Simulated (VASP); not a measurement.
# As2Se (P-3m1) in VASP: further runs

As2Se is run at these levels: PBE; tasks: relaxation of cell and atoms.

Everything below comes from runs of VASP 6.6.1. Logs are shortened: lines on timing, memory, paths and dates and some standing lists are left out, and cuts for length are marked.

## Step 1: The cell of the first run

Symmetry: P-3m1, No. 164, trigonal system. The conventional cell has a = 3.891 Å, b = 3.891 Å, c = 5.959 Å, α = 90.00°, β = 90.00°, γ = 120.00°. Within 3.6 Å of As (site symmetry 3m) lie 3 Se at 2.75 Å and 3 As at 3.59 Å. Se (site symmetry -3m) has 6 As at 2.75 Å within 3.6 Å.

The cell was generated, and may not be a known phase.

## Step 2: Relaxation of cell and atoms, PBE

INCAR

```
SYSTEM = As2Se
PREC = Accurate ; ENCUT = 500
EDIFF = 1E-7 ; ISMEAR = 0
SIGMA = 0.2 ; LREAL = .FALSE.
LASPH = .TRUE. ; NELM = 120
ALGO = Normal ; ISIF = 3
LWAVE = .FALSE. ; LCHARG = .FALSE.
GGA = PE ; IBRION = 2
NSW = 36 ; EDIFFG = -0.08
GGA_COMPAT = .FALSE. ; NELMIN = 4
```

KPOINTS

```
regular mesh
0
G
  6 6 4
  0 0 0
```

POSCAR

```
As2Se
1.0
    3.8906423200      0.0000000000      0.0000000000
   -1.9453211600      3.3693950900      0.0000000000
    0.0000000000      0.0000000000      5.9593857500
As Se
2 1
Direct
    0.3333333300      0.6666666700      0.2649999900
    0.6666666700      0.3333333300      0.7350000100
    0.0000000000      0.0000000000      0.0000000000
```

Potentials or basis: VASP PAW PBE potentials, release 64 (As, Se).

Command:

```
cat potpaw_PBE.64/As/POTCAR potpaw_PBE.64/Se/POTCAR > POTCAR
mpirun -np 1 vasp_std > vasp.out
```

OUTCAR:

```text
SYSTEM = As2Se
   PREC = Accurate
   ENCUT = 500
   EDIFF = 1E-7
   ISMEAR = 0
   LREAL = .FALSE.
   LASPH = .TRUE.
   NELM = 120
   ISIF = 3
   GGA = PE
   IBRION = 2
   NSW = 36
   EDIFFG = -0.08
   NELMIN = 4

 ion  position               nearest neighbor table
   1  0.333  0.667  0.265-   3 2.75   3 2.75   3 2.75
   2  0.667  0.333  0.735-   3 2.75   3 2.75   3 2.75
   3  0.000  0.000  0.000-   1 2.75   2 2.75   2 2.75   1 2.75   2 2.75   1 2.75

  LATTYP: Found a hexagonal cell.
 ALAT       =     3.8906423200
 C/A-ratio  =     1.5317228519

  Lattice vectors:

 A1 = (   3.8906423200,   0.0000000000,   0.0000000000)
 A2 = (  -1.9453211600,   3.3693950900,   0.0000000000)
 A3 = (   0.0000000000,   0.0000000000,   5.9593857500)

Analysis of symmetry for initial positions (statically):
=====================================================================
 Subroutine PRICEL returns:
 Original cell was already a primitive cell.

 Routine SETGRP: Setting up the symmetry group for a
 hexagonal supercell.

 Subroutine GETGRP returns: Found 12 space group operations
 (whereof 12 operations were pure point group operations)
 out of a pool of 24 trial point group operations.

The static configuration has the point symmetry D_3d.

Analysis of symmetry for dynamics (positions and initial velocities):
=====================================================================
 Subroutine PRICEL returns:
 Original cell was already a primitive cell.

 Routine SETGRP: Setting up the symmetry group for a
 hexagonal supercell.

 Subroutine GETGRP returns: Found 12 space group operations
 (whereof 12 operations were pure point group operations)
 out of a pool of 24 trial point group operations.

The dynamic configuration has the point symmetry D_3d.

 Subroutine INISYM returns: Found 12 space group operations
 (whereof 12 operations are pure point group operations),
 and found     1 'primitive' translations

----------------------------------------------------------------------------------------

                                     Primitive cell

  volume of cell :      78.1223

  direct lattice vectors                    reciprocal lattice vectors
     3.890642320  0.000000000  0.000000000     0.257026968  0.148394589  0.000000000
    -1.945321160  3.369395090  0.000000000     0.000000000  0.296789178  0.000000000
     0.000000000  0.000000000  5.959385750     0.000000000  0.000000000  0.167802529

  length of vectors
     3.890642320  3.890642323  5.959385750     0.296789179  0.296789178  0.167802529

  position of ions in fractional coordinates (direct lattice)
     0.333333330  0.666666670  0.264999990
     0.666666670  0.333333330  0.735000010
     0.000000000  0.000000000  0.000000000

  ion indices of the primitive-cell ions
   primitive index   ion index
                 1           1
                 2           2
                 3           3

----------------------------------------------------------------------------------------

 KPOINTS: regular mesh

Automatic generation of k-mesh.
 Grid dimensions read from file:
 generate k-points for:    6    6    4

 Generating k-lattice:

  Cartesian coordinates                     Fractional coordinates (reciprocal lattice)
     0.042837828  0.024732432  0.000000000     0.166666667  0.000000000  0.000000000
     0.000000000  0.049464863  0.000000000     0.000000000  0.166666667  0.000000000
     0.000000000  0.000000000  0.041950632     0.000000000  0.000000000  0.250000000

  Length of vectors
     0.049464863  0.049464863  0.041950632

  Shift w.r.t. Gamma in fractional coordinates (k-lattice)
     0.000000000  0.000000000  0.000000000

 Subroutine IBZKPT returns following result:
 ===========================================

 Found     24 irreducible k-points:

 Following reciprocal coordinates:
            Coordinates               Weight
  0.000000  0.000000  0.000000      1.000000
  0.166667 -0.000000  0.000000      6.000000
  0.333333 -0.000000  0.000000      6.000000
  0.500000 -0.000000  0.000000      3.000000
  0.166667  0.166667  0.000000      6.000000
  0.333333  0.166667  0.000000     12.000000
[... 16 lines left out ...]
  0.333333  0.166667  0.500000     12.000000
  0.333333  0.333333  0.500000      2.000000
   k-points           NKPTS =     24   k-points in BZ     NKDIM =     24   number of bands    NBANDS=     12
   number of dos      NEDOS =    301   number of ions     NIONS =      3
   total plane-waves  NPLWV =  37632
   dimension x,y,z NGX =    28 NGY =   28 NGZ =   48
   dimension x,y,z NGXF=    56 NGYF=   56 NGZF=   96
   ions per type =               2   1
   NGX,Y,Z   is equivalent  to a cutoff of  11.96, 11.96, 13.39 a.u.
   NGXF,Y,Z  is equivalent  to a cutoff of  23.93, 23.93, 26.78 a.u.
 SYSTEM =  As2Se
   PREC   = accura    normal or accurate (medium, high low for compatibility)
   ISTART =      0    job   : 0-new  1-cont  2-samecut
   ICHARG =      2    charge: 1-file 2-atom 10-const
   ISPIN  =      1    spin polarized calculation?
   LNONCOLLINEAR =      F non collinear calculations
   LSORBIT =      F    spin-orbit coupling
   LASPH  =      T    aspherical Exc in radial PAW
   ENCUT  =  500.0 eV  36.75 Ry    6.06 a.u.   7.09  7.09 10.87*2*pi/ulx,y,z
   NELM   =    120;   NELMIN=  4; NELMDL= -5     # of ELM steps
   EDIFF  = 0.1E-06   stopping-criterion for ELM
   LREAL  =      F    real-space projection
   EDIFFG = -.8E-01   stopping-criterion for IOM
   NSW    =     36    number of steps for IOM
   IBRION =      2    ionic relax: 0-MD 1-quasi-New 2-CG
   NFREE  =      1    steps in history (QN), initial steepest desc. (CG)
   ISIF   =      3    stress and relaxation
   ISYM   =      2    0-nonsym 1-usesym 2-fastsym
   POTIM  = 0.5000    time-step for ionic-motion
   TEBEG  =    0.0;   TEEND  =   0.0 temperature during run
   PSTRESS=    0.0 pullay stress
   NELECT =      16.0000    total number of electrons
   NUPDOWN=      -1.0000    fix difference up-down
   EMIN   =  10.00;   EMAX   =-10.00  energy-range for DOS
   EFERMI =   0.00;   METHOD = LEGACY
   ISMEAR =     0;   SIGMA  =   0.20  broadening in eV -4-tet -1-fermi 0-gaus
   EFERMI_NEDOS =   21; number of points for ismear=-14 and -15
   IALGO  =     38    algorithm
   IMIX   =      4    mixing-type and parameters
     AMIX     =   0.40;   BMIX     =  1.00
     AMIX_MAG =   1.60;   BMIX_MAG =  1.00
  volume/ion in A,a.u.               =      26.04       175.73
  Fermi-wavevector in a.u.,A,eV,Ry     =   0.964991  1.823568 12.669848  0.931208
  Thomas-Fermi vector in A             =   2.094670
   LORBIT       =      0    0 simple, 1 ext, 2 COOP (PROOUT), +10 PAW based schemes
   GGA     = PE    functional components
   LHFCALC =     F    Hartree Fock is set to
   AEXX    =    0.0000 exact exchange contribution
   IVDW    =     0    specifies the selected vdW correction
   LEPSILON=     F    determine dielectric tensor
   LRPA    =     F    only Hartree local field effects (RPA)
 conjugate gradient relaxation of ions
 non-spin polarized calculation
 Gauss-broadening in eV      SIGMA  =   0.20
  energy-cutoff  :      500.00
  volume of cell :       78.12
 maximum number of plane-waves:      2002
   NGX = 15   NGY = 15   NGZ = 21

--------------------------------------- Ionic step        1  -------------------------------------------

 number of electron      16.0000000 magnetization

 Free energy of the ion-electron system (eV)
  ---------------------------------------------------
  ext. energy  EPLUGINS =         0.00000000
  ---------------------------------------------------
  free energy    TOTEN  =       -11.13774952 eV

  energy without entropy =      -11.06401870  energy(sigma->0) =      -11.10088411

------------------------ aborting loop because EDIFF is reached ----------------------------------------

  FORCE on cell =-STRESS in cart. coord.  units (eV):
  Direction    XX          YY          ZZ          XY          YZ          ZX
  --------------------------------------------------------------------------------------
  -------------------------------------------------------------------------------------
  Total       -2.0541909     -2.0541909     -1.4489560      0.0000000      0.0000000      0.0000000
  in kB      -42.1285620    -42.1285621    -29.7160470      0.0000000      0.0000000      0.0000000
  external PRESSURE =     -37.9910570 kB  Pullay stress =       0.0000000 kB
[... 22 lines left out ...]
  energy  without entropy=      -11.0640186966  energy(sigma->0) =      -11.10088411

--------------------------------------- Ionic step        2  -------------------------------------------

 number of electron      16.0000002 magnetization

 E-fermi :   4.3649     XC(G=0):  -9.6319

 val. band max:        4.3325524351   @ k =   0.0000   0.1667   0.2500
 cond. band min:       4.3838764551   @ k =   0.3333  -0.0000   0.2500
 fundamental gap:      0.0513240201
 Fermi energy:         4.3649368533

 k-point     1 :       0.0000    0.0000    0.0000
  band No.  band energies     occupation
      1     -11.4697      2.00000
      2      -6.6098      2.00000
      3      -5.1784      2.00000
      4       1.5853      2.00000
      5       1.5853      2.00000
      6       2.6704      2.00000
      7       3.0071      2.00000
      8       4.3307      1.19152
      9       4.3307      1.19152
     10       6.8882      0.00000
     11       6.8882      0.00000
     12       6.9532      0.00000
[... 410 lines left out ...]
  FREE ENERGIE OF THE ION-ELECTRON SYSTEM (eV)
  ---------------------------------------------------
  free  energy   TOTEN  =       -11.4955515394 eV

  energy  without entropy=      -11.4365262155  energy(sigma->0) =      -11.46603888

[... ionic steps 4 to 17 ...]

--------------------------------------- Ionic step       18  -------------------------------------------

 number of electron      16.0000002 magnetization

------------------------ aborting loop because EDIFF is reached ----------------------------------------

  FORCE on cell =-STRESS in cart. coord.  units (eV):
  Direction    XX          YY          ZZ          XY          YZ          ZX
  --------------------------------------------------------------------------------------
  -------------------------------------------------------------------------------------
  Total       -0.1757151     -0.1757151     -0.1271537     -0.0000000      0.0000000      0.0000000
  in kB       -4.3740987     -4.3740987     -3.1652534     -0.0000000      0.0000000      0.0000000
  external PRESSURE =      -3.9711503 kB  Pullay stress =       0.0000000 kB
[... 59 lines left out ...]
  energy  without entropy=      -12.5729614093  energy(sigma->0) =      -12.58435012

--------------------------------------- Ionic step       20  -------------------------------------------

 number of electron      16.0000002 magnetization

 Free energy of the ion-electron system (eV)
  ---------------------------------------------------
  ext. energy  EPLUGINS =         0.00000000
  ---------------------------------------------------
  free energy    TOTEN  =       -12.59808776 eV

  energy without entropy =      -12.57493503  energy(sigma->0) =      -12.58651140

 E-fermi :   5.1134     XC(G=0): -10.1343

 val. band max:        5.0017493492   @ k =   0.1667  -0.0000   0.2500
 cond. band min:       5.1395241235   @ k =   0.3333   0.1667   0.5000
 fundamental gap:      0.1377747743
 Fermi energy:         5.1133859378

 k-point     1 :       0.0000    0.0000    0.0000
  band No.  band energies     occupation
      1     -10.0422      2.00000
      2      -5.7867      2.00000
      3      -3.6194      2.00000
      4       2.8378      2.00000
      5       2.8378      2.00000
      6       3.4617      2.00000
      7       3.4617      2.00000
      8       3.6033      2.00000
      9       4.4662      2.00000
     10       8.0523      0.00000
     11       8.4404      0.00000
     12       8.4404      0.00000
[... 373 lines left out ...]
  FREE ENERGIE OF THE ION-ELECTRON SYSTEM (eV)
  ---------------------------------------------------
  free  energy   TOTEN  =       -12.5980877635 eV

  energy  without entropy=      -12.5749350304  energy(sigma->0) =      -12.58651140

 reached required accuracy - stopping structural energy minimisation
```

Wall time 7.8 min (1 thread of Intel Xeon (Emerald Rapids), shared host); peak memory 0.21 GiB.

What came out:

* Free energy: -12.5981 eV
* Relaxed volume: 21.26 Å³/atom
* Relaxed cell: a = 3.938 Å, b = 3.938 Å, c = 4.749 Å, α = 90.00°, β = 90.00°, γ = 120.00°
* Space group after relaxing (to 0.1 Å): P-3m1 (No. 164)
* Energy gained by relaxing: 486.8 meV/atom
* Ionic steps: 20
* Pressure after relaxing: 0.1 GPa
* Largest force after relaxing: 0.015 eV/Å
* Band gap on the k mesh: zero (bands 8 and 9 overlap by 4.25 eV)

Forces on the atoms (eV/Å):
```
As   0.000  0.000 -0.015
As   0.000  0.000  0.015
Se   0.000  0.000  0.000
```

Step by step:
```csv
step,energy change (eV),largest force (eV/Å),pressure (GPa),volume (Å³)
1,0.0000,1.0701,-3.80,78.12
2,-0.2346,1.4686,-0.71,71.34
3,-0.3578,2.0845,5.94,62.78
4,-0.4621,2.0088,5.94,61.81
5,-0.7066,1.5410,6.96,58.95
6,-0.6733,0.0265,15.47,53.49
7,-0.7951,1.1485,8.87,56.80
8,-0.8024,0.9260,10.21,55.85
9,-1.0238,0.5831,5.16,58.50
10,-1.1826,0.0420,-2.48,65.46
11,-1.1866,0.0058,-1.87,64.63
12,-1.2430,0.1574,-1.07,64.27
13,-1.3450,0.6800,1.49,63.00
14,-1.3494,0.8412,2.48,62.48
15,-1.4069,0.6212,0.74,63.71
16,-1.4369,0.3498,-1.60,65.58
17,-1.4382,0.4012,-1.14,65.19
18,-1.4522,0.2789,-0.40,64.36
19,-1.4580,0.1213,0.63,63.36
20,-1.4603,0.0152,0.06,63.77
```

Final structure:
```xyz
3
Lattice="3.9378 0.0000 0.0000 -1.9689 3.4102 0.0000 0.0000 0.0000 4.7485" Properties=species:S:1:pos:R:3 pbc="T T T"
As    0.0000    2.2735    1.6703
As    1.9689    1.1367    3.0782
Se    0.0000    0.0000    0.0000
```

Levels at points of the mesh, in eV from the Fermi level:
```csv
k point,band 6,band 7,band 8,band 9,band 10,band 11
"(0.00, 0.00, 0.00)",-1.65,-1.65,-1.51,-0.65,2.94,3.33
"(0.50, 0.00, 0.00)",-3.79,-3.58,0.38,1.44,1.86,2.26
"(0.00, 0.00, 0.50)",-2.29,-0.43,-0.43,0.61,0.96,0.96
"(0.50, 0.00, 0.50)",-2.85,-2.82,-2.14,1.89,3.59,4.71
```

Caveat: the volume moved by over 15 % at a fixed basis, so the end points are rough.

(Part 1 of 2 ends here.)

The gap in the log of VASP goes by the Fermi energy; the results here count the filled bands.